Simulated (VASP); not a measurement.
# BiTe (Immm) in VASP: single point with PBE

Aim: the single point of BiTe with PBE.

Everything below comes from runs of VASP 6.6.1. Logs are shortened: lines on timing, memory, paths and dates and some standing lists are left out, and cuts for length are marked.

## Step 1: The cell of the first run

The structure is orthorhombic, space group Immm (No. 71). The conventional cell has a = 4.461 Å, b = 4.689 Å, c = 6.470 Å, α = 90.00°, β = 90.00°, γ = 90.00°. Within 4.7 Å of Bi (site symmetry mmm) lie 6 Te at 3.23 to 3.24 Å and 12 Bi at 4.46 to 4.69 Å. Within 4.7 Å of Te (site symmetry mmm) lie 6 Bi at 3.23 to 3.24 Å and 12 Te at 4.46 to 4.69 Å.

## Step 2: Single point, PBE (strain -0.0500 x Voigt [0, 0, 0, 0, 0, 1])

Contents of INCAR:

```
SYSTEM = BiTe
ALGO = Normal
EDIFF = 1E-6
ENCUT = 520
GGA = PE
ISIF = 2
ISMEAR = 0
LASPH = .True.
LCHARG = .True.
LELF = .True.
LREAL = .False.
LVHAR = .True.
LWAVE = .False.
NBANDS = 18
NELM = 80
PREC = Accurate
SIGMA = 0.15
```

Contents of KPOINTS:

```
k-points
0
Gamma
  14 14 14
  0 0 0
```

Contents of POSCAR:

```
BiTe
1.0
   -0.0808750000      3.2350000000      3.2350000000
    3.2350000000     -0.0808750000      3.2350000000
    3.1541250000      3.1541250000      0.0000000000
Bi Te
1 1
Direct
    0.0000000000      0.0000000000      0.0000000000
    0.5000000000      0.5000000000      0.5000000000
```

Potentials or basis: VASP PAW PBE potentials, release 64 (Bi_d, Te).

Started as:

```sh
$ cat potpaw_PBE.64/Bi_d/POTCAR potpaw_PBE.64/Te/POTCAR > POTCAR
$ mpirun -np 1 vasp_std > vasp.out
```

OUTCAR:

```text
SYSTEM = BiTe
   EDIFF = 1E-6
   ENCUT = 520
   GGA = PE
   ISIF = 2
   ISMEAR = 0
   LASPH = .True.
   LREAL = .False.
   NELM = 80
   PREC = Accurate

 ion  position               nearest neighbor table
   1  0.000  0.000  0.000-   2 3.23   2 3.23   2 3.24   2 3.24   2 3.24   2 3.24
   2  0.500  0.500  0.500-   1 3.23   1 3.23   1 3.24   1 3.24   1 3.24   1 3.24

  LATTYP: Found a body centered orthorhombic cell.
 ALAT       =     4.4606063524
 B/A-ratio  =     1.0512820513
 C/A-ratio  =     1.4504754486

  Lattice vectors:

 A1 = (   0.0808750000,  -3.2350000000,  -3.2350000000)
 A2 = (  -0.0808750000,   3.2350000000,  -3.2350000000)
 A3 = (   3.2350000000,  -0.0808750000,   3.2350000000)

Analysis of symmetry for initial positions (statically):
=====================================================================
 Subroutine PRICEL returns:
 Original cell was already a primitive cell.

 Routine SETGRP: Setting up the symmetry group for a
 body centered orthorhombic supercell.

 Subroutine GETGRP returns: Found  8 space group operations
 (whereof  8 operations were pure point group operations)
 out of a pool of  8 trial point group operations.

The static configuration has the point symmetry D_2h.

Analysis of symmetry for dynamics (positions and initial velocities):
=====================================================================
 Subroutine PRICEL returns:
 Original cell was already a primitive cell.

 Routine SETGRP: Setting up the symmetry group for a
 body centered orthorhombic supercell.

 Subroutine GETGRP returns: Found  8 space group operations
 (whereof  8 operations were pure point group operations)
 out of a pool of  8 trial point group operations.

The dynamic configuration has the point symmetry D_2h.

 Subroutine INISYM returns: Found  8 space group operations
 (whereof  8 operations are pure point group operations),
 and found     1 'primitive' translations

----------------------------------------------------------------------------------------

                                     Primitive cell

  volume of cell :      67.6677

  direct lattice vectors                    reciprocal lattice vectors
    -0.080875000  3.235000000  3.235000000    -0.150789761  0.150789761  0.154559505
     3.235000000 -0.080875000  3.235000000     0.150789761 -0.150789761  0.154559505
     3.154125000  3.154125000  0.000000000     0.158522570  0.158522570 -0.154559505

  length of vectors
     4.575695659  4.575695659  4.460606352     0.263369977  0.263369977  0.272300295

  position of ions in fractional coordinates (direct lattice)
     0.000000000  0.000000000  0.000000000
     0.500000000  0.500000000  0.500000000

  ion indices of the primitive-cell ions
   primitive index   ion index
                 1           1
                 2           2

----------------------------------------------------------------------------------------

 KPOINTS: k-points

Automatic generation of k-mesh.
 Grid dimensions read from file:
 generate k-points for:   14   14   14

 Generating k-lattice:

  Cartesian coordinates                     Fractional coordinates (reciprocal lattice)
    -0.010770697  0.010770697  0.011039965     0.071428571  0.000000000  0.000000000
     0.010770697 -0.010770697  0.011039965     0.000000000  0.071428571  0.000000000
     0.011323041  0.011323041 -0.011039965     0.000000000  0.000000000  0.071428571

  Length of vectors
     0.018812141  0.018812141  0.019450021

  Shift w.r.t. Gamma in fractional coordinates (k-lattice)
     0.000000000  0.000000000  0.000000000

 Subroutine IBZKPT returns following result:
 ===========================================

 Found    428 irreducible k-points:

 Following reciprocal coordinates:
            Coordinates               Weight
  0.000000  0.000000  0.000000      1.000000
  0.071429  0.000000  0.000000      4.000000
  0.142857  0.000000  0.000000      4.000000
  0.214286 -0.000000  0.000000      4.000000
  0.285714  0.000000  0.000000      4.000000
  0.357143  0.000000  0.000000      4.000000
[... 16 lines left out ...]
  0.214286  0.142857  0.000000      4.000000
  0.285714  0.142857  0.000000      4.000000
 [... further k-points ...]
   k-points           NKPTS =    428   k-points in BZ     NKDIM =    428   number of bands    NBANDS=     18
   number of dos      NEDOS =    301   number of ions     NIONS =      2
   total plane-waves  NPLWV =  46656
   dimension x,y,z NGX =    36 NGY =   36 NGZ =   36
   dimension x,y,z NGXF=    72 NGYF=   72 NGZF=   72
   ions per type =               1   1
   NGX,Y,Z   is equivalent  to a cutoff of  13.08, 13.08, 13.42 a.u.
   NGXF,Y,Z  is equivalent  to a cutoff of  26.16, 26.16, 26.83 a.u.
 SYSTEM =  BiTe
   PREC   = accura    normal or accurate (medium, high low for compatibility)
   ISTART =      0    job   : 0-new  1-cont  2-samecut
   ICHARG =      2    charge: 1-file 2-atom 10-const
   ISPIN  =      1    spin polarized calculation?
   LNONCOLLINEAR =      F non collinear calculations
   LSORBIT =      F    spin-orbit coupling
   LASPH  =      T    aspherical Exc in radial PAW
   ENCUT  =  520.0 eV  38.22 Ry    6.18 a.u.   8.51  8.51  8.29*2*pi/ulx,y,z
   NELM   =     80;   NELMIN=  2; NELMDL= -5     # of ELM steps
   EDIFF  = 0.1E-05   stopping-criterion for ELM
   LREAL  =      F    real-space projection
   EDIFFG = 0.1E-04   stopping-criterion for IOM
   NSW    =      0    number of steps for IOM
   IBRION =     -1    ionic relax: 0-MD 1-quasi-New 2-CG
   NFREE  =      0    steps in history (QN), initial steepest desc. (CG)
   ISIF   =      2    stress and relaxation
   ISYM   =      2    0-nonsym 1-usesym 2-fastsym
   POTIM  = 0.5000    time-step for ionic-motion
   TEBEG  =    0.0;   TEEND  =   0.0 temperature during run
   PSTRESS=    0.0 pullay stress
   NELECT =      21.0000    total number of electrons
   NUPDOWN=      -1.0000    fix difference up-down
   EMIN   =  10.00;   EMAX   =-10.00  energy-range for DOS
   EFERMI =   0.00;   METHOD = LEGACY
   ISMEAR =     0;   SIGMA  =   0.15  broadening in eV -4-tet -1-fermi 0-gaus
   EFERMI_NEDOS =   21; number of points for ismear=-14 and -15
   IALGO  =     38    algorithm
   IMIX   =      4    mixing-type and parameters
     AMIX     =   0.40;   BMIX     =  1.00
     AMIX_MAG =   1.60;   BMIX_MAG =  1.00
  volume/ion in A,a.u.               =      33.83       228.32
  Fermi-wavevector in a.u.,A,eV,Ry     =   1.108377  2.094529 16.714750  1.228499
  Thomas-Fermi vector in A             =   2.244903
   LORBIT       =      0    0 simple, 1 ext, 2 COOP (PROOUT), +10 PAW based schemes
   GGA     = PE    functional components
   LHFCALC =     F    Hartree Fock is set to
   AEXX    =    0.0000 exact exchange contribution
   IVDW    =     0    specifies the selected vdW correction
   LEPSILON=     F    determine dielectric tensor
   LRPA    =     F    only Hartree local field effects (RPA)
 non-spin polarized calculation
 Gauss-broadening in eV      SIGMA  =   0.15
  energy-cutoff  :      520.00
  volume of cell :       67.67
 maximum number of plane-waves:      1849
 NGX is ok and might be reduce to    36

 number of electron      21.0000003 magnetization

 Free energy of the ion-electron system (eV)
  ---------------------------------------------------
  ext. energy  EPLUGINS =         0.00000000
  ---------------------------------------------------
  free energy    TOTEN  =        -7.17970597 eV

  energy without entropy =       -7.16332505  energy(sigma->0) =       -7.17151551

 E-fermi :   6.6683     XC(G=0):  -9.4387

 val. band max:        6.6653931637   @ k =   0.1429   0.0714   0.2143
 cond. band min:       6.6712771446   @ k =  -0.2143   0.1429   0.5000
 fundamental gap:      0.0058839809
 Fermi energy:         6.6682687743

 k-point     1 :       0.0000    0.0000    0.0000
  band No.  band energies     occupation
      1     -16.4987      2.00000
      2     -16.4983      2.00000
      3     -16.4980      2.00000
      4     -16.4951      2.00000
      5     -16.4922      2.00000
      6      -6.8670      2.00000
[... 10 lines left out ...]
     17      12.7818      0.00000
     18      13.2357      0.00000

 k-point     2 :       0.0714    0.0000    0.0000
  band No.  band energies     occupation
      1     -16.4988      2.00000
      2     -16.4984      2.00000
      3     -16.4977      2.00000
      4     -16.4951      2.00000
      5     -16.4919      2.00000
      6      -6.8225      2.00000
[... 10 lines left out ...]
     17      13.0930      0.00000
     18      13.5459      0.00000

 k-point     3 :       0.1429    0.0000    0.0000
  band No.  band energies     occupation
      1     -16.4991      2.00000
      2     -16.4988      2.00000
      3     -16.4971      2.00000
      4     -16.4950      2.00000
      5     -16.4912      2.00000
      6      -6.6893      2.00000
[... 10 lines left out ...]
     17      13.8692      0.00000
     18      14.2391      0.00000

 k-point     4 :       0.2143   -0.0000    0.0000
  band No.  band energies     occupation
      1     -16.4998      2.00000
      2     -16.4995      2.00000
      3     -16.4962      2.00000
      4     -16.4946      2.00000
      5     -16.4900      2.00000
      6      -6.4692      2.00000
[... 375 lines left out ...]
      4     -16.4959      2.00000
      5     -16.4904      2.00000
      6      -6.6273      2.00000
[... 10 lines left out ...]
     17      13.1965      0.00000
     18      13.5429      0.00000

 k-point    23 :       0.2143    0.1429    0.0000
  band No.  band energies     occupation
      1     -16.5021      2.00000
      2     -16.4973      2.00000
      3     -16.4961      2.00000
      4     -16.4949      2.00000
      5     -16.4893      2.00000
      6      -6.4672      2.00000
[... 10 lines left out ...]
     17      13.6072      0.00000
     18      13.9044      0.00000

 k-point    24 :       0.2857    0.1429    0.0000
  band No.  band energies     occupation
      1     -16.5031      2.00000
      2     -16.4977      2.00000
      3     -16.4961      2.00000
      4     -16.4937      2.00000
      5     -16.4880      2.00000
      6      -6.2245      2.00000
[... 10 lines left out ...]
     17      14.4132      0.00000
     18      14.6693      0.00000

 [... further k-points ...]

------------------------ aborting loop because EDIFF is reached ----------------------------------------

  FORCE on cell =-STRESS in cart. coord.  units (eV):
  Direction    XX          YY          ZZ          XY          YZ          ZX
  --------------------------------------------------------------------------------------
  -------------------------------------------------------------------------------------
  Total        0.2816527      0.2816527      0.2742548     -0.0033221      0.0000000      0.0000000
  in kB        6.6687305      6.6687305      6.4935687     -0.0786588      0.0000000      0.0000000
  external PRESSURE =       6.6103432 kB  Pullay stress =       0.0000000 kB

 VOLUME and BASIS-vectors are now :
 -----------------------------------------------------------------------------
  energy-cutoff  :      520.00
  volume of cell :       67.67
      direct lattice vectors                 reciprocal lattice vectors
    -0.080875000  3.235000000  3.235000000    -0.150789761  0.150789761  0.154559505
     3.235000000 -0.080875000  3.235000000     0.150789761 -0.150789761  0.154559505
     3.154125000  3.154125000  0.000000000     0.158522570  0.158522570 -0.154559505

 POSITION                                       TOTAL-FORCE (eV/Angst)
 -----------------------------------------------------------------------------------
      0.00000      0.00000      0.00000         0.000000      0.000000     -0.000000
      3.15413      3.15413      3.23500        -0.000000      0.000000      0.000000
 -----------------------------------------------------------------------------------
    total drift:                               -0.000000      0.000000      0.000000

  FREE ENERGIE OF THE ION-ELECTRON SYSTEM (eV)
  ---------------------------------------------------
  free  energy   TOTEN  =        -7.1797059675 eV

  energy  without entropy=       -7.1633250531  energy(sigma->0) =       -7.17151551
```

It took 3.6 min on 1 thread of Intel Xeon 6975P-C (Granite Rapids), shared host; peak memory 0.61 GiB.

Results:

* Free energy: -7.1797 eV
* Pressure: 0.7 GPa
* Band gap on the k mesh: zero (an odd number of electrons rules out a gap without spin polarisation)

Caveat: the cell differs from its parent crystal (strain -0.0500 x Voigt [0, 0, 0, 0, 0, 1]); spin-orbit coupling is left out, which moves the levels of the heavy elements; an odd number of electrons without spin polarisation forces a metal; a magnetic or distorted state may lie lower.
